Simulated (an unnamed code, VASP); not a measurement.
**One calculation of MoSe, two programs**

The input INCAR:

```
SYSTEM = MoSe
PREC     = Accurate       ! precision mode
ENCUT    = 520            ! plane-wave cutoff, eV
EDIFF    = 1E-7           ! SCF threshold, eV
ISMEAR   = 0              ! smearing method
SIGMA    = 0.05           ! smearing width, eV
LREAL    = .False.        ! projectors in reciprocal space
LASPH    = .True.         ! aspherical terms in the spheres
NELM     = 150            ! most SCF steps
ALGO     = Normal         ! electronic algorithm
ISIF     = 2              ! what is computed and relaxed
LWAVE    = .False.        ! write WAVECAR
LCHARG   = .True.         ! write CHGCAR
ISPIN    = 2              ! spin polarisation
MAGMOM   = 3 -3 0 0       ! initial moments
LORBIT   = 11             ! projections on sites
LMAXMIX  = 4              ! l up to which the mixer works
GGA      = PE             ! functional
LELF     = .True.         ! ELF
LVHAR    = .True.       
NBANDS   = 32             ! bands
```

File KPOINTS:

```
Automatic mesh
0
Gamma
  12 12 6
  0 0 0
```

The input POSCAR:

```
MoSe
1.0
    0.0000000000      2.6825441072      2.6825441073
    5.3373433050      2.6825441072      2.6825441073
    5.3373433050      5.3650882146      0.0000000001
Mo Se
2 2
Direct
    0.5000000000      0.5000000000      0.0000000000
    0.5000000000      0.5000000000      0.5000000000
    0.0000000000      0.0000000000      0.0000000000
    0.0000000000      0.0000000000      0.5000000000
```

Input for the unnamed code:

```yaml
crystal:
  lattice:
    - [-2.512998849951e-11, 2.6825441072, 2.6825441073]
    - [5.337343304975, 2.68254410725, 2.6825441073]
    - [5.33734330495, 5.36508821455, 1.00000041386e-10]
  atoms:
    - { symbol: Mo, position: [0.5, 0.5, 0.0], spin: 3.0 }
    - { symbol: Se, position: [0.0, 0.0, 0.0] }
    - { symbol: Mo, position: [0.5, 0.5, 0.5], spin: -3.0 }
    - { symbol: Se, position: [0.0, 0.0, 0.5] }
basis:
  ecutwfc: 420
  ecutrho_ratio: 4
kpoints:
  mp_grid: { grid: [12, 12, 6] }
hamiltonian:
  xc: pbe
scf:
  occupations: { method: gaussian, width: 0.05 }
  eigensolver: { kind: davidson }
  mixing: { preconditioner: ldos }
output:
  forces: true
  stress: true
  write_density: true
  write_potential: true
  elf: true
  volumetric_format: npy
magnetization:
  spin_polarized: true
```

Alike in both runs: task single point; functional PBE; k mesh 12 × 12 × 6; occupations gaussian, width 0.05 eV; collinear spin.

```csv
,VASP,unnamed code
version,VASP 6.6.1,unnamed code
potentials or method,"VASP PAW PBE potentials, release 64 (Mo_sv, Se)","scalar-relativistic, plane waves, PAW"
plane-wave cutoff (eV),520,420
valence electrons in the cell,40,60
```

VASP gave:

| Item | Value |
| --- | --- |
| gap on the k mesh at the Fermi level (eV) | none |
| pressure (GPa) | 0.2 |
| net moment per atom (μB) | 0.00 |
| size of the moment on the site where the two differ most (μB) | 2.30 |

Problem. Which values does the unnamed code return?

Solution. gap on the k mesh at the Fermi level (eV): none; pressure (GPa): 0.0; net moment per atom (μB): 0.00; size of the moment on the site where the two differ most (μB): 2.03.

Site moments also hang on the region over which each program counts them. A gap of «none» marks a metal or a gap that the smearing closes. With one functional, cell and mesh, what is left measures potentials, basis and numerics. VASP's potentials hold 40 valence electrons a cell and the unnamed code's 60, so a difference there can come from the potentials and not from the codes.

Run times:

|  | unnamed code | VASP |
| --- | --- | --- |
| wall time | 20 s | not given |
| run on | 2 threads | 1 core |
| processor | Arm Neoverse V1 | Intel Xeon 6975P-C (Granite Rapids) |
| launch command | `dft run input.yaml --threads 2 --pin off --max-ram 2662MiB --backend cpu --events-out ev --progress --plain --runs-dir out` | `mpirun -np 1 vasp_std > vasp.out` |

Each run was timed once on a host shared with other jobs, which can slow it. A time includes anything else that the run computed. The unnamed code was a development build. These times show the scale of the cost.
